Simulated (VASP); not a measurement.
**BaHfO3: single point with PBE**

BaHfO3:

```
CELL_PARAMETERS angstrom
4.20662 0.00000 0.00000
0.00000 4.20662 0.00000
0.00000 0.00000 4.20662
ATOMIC_POSITIONS crystal
Ba 0.50000 0.50000 0.50000
Hf 0.00000 0.00000 0.00000
O 0.00000 0.50000 0.00000
O 0.50000 0.00000 0.00000
O 0.00000 0.00000 0.50000
```

```yaml
Program: VASP 6.6.1
Task: single point
Functional: PBE
Potentials_or_basis: VASP PAW PBE potentials, release 64 (Ba_sv, Hf_pv, O)
Cutoff: 600 eV
k_mesh: 6 × 6 × 6
Occupations: gaussian, width 0.02 eV
Spin: no spin polarisation
Dipole_correction: no
Further_INCAR_settings: ALGO = Normal; EDIFF = 1e-06; NBANDS = 27
```

```
Pressure               : -0.8 GPa
Band gap on the k mesh : 3.54 eV (least direct gap 3.78 eV)
```

Levels at points of the mesh, in eV from the valence-band top:
```csv
k point,band 16,band 17,band 18,band 19,band 20,band 21,band 22,band 23
"(0.00, 0.00, 0.00)",-0.95,-0.24,-0.24,-0.24,3.54,3.54,3.54,4.67
"(0.50, 0.00, 0.00)",-1.69,-1.63,-0.55,-0.55,4.07,6.20,6.20,6.41
"(0.50, 0.50, 0.00)",-1.07,-0.93,-0.93,-0.08,6.10,6.10,6.46,6.81
"(0.50, 0.50, 0.50)",-2.50,0.00,0.00,0.00,5.94,5.94,5.94,7.61
```

Run time: 37 s on 1 thread of Intel Xeon 8481C, on a shared host, peak memory 0.23 GiB.

Caveat: spin-orbit coupling is left out, which moves the levels of the heavy elements. A k mesh can miss the band edges.
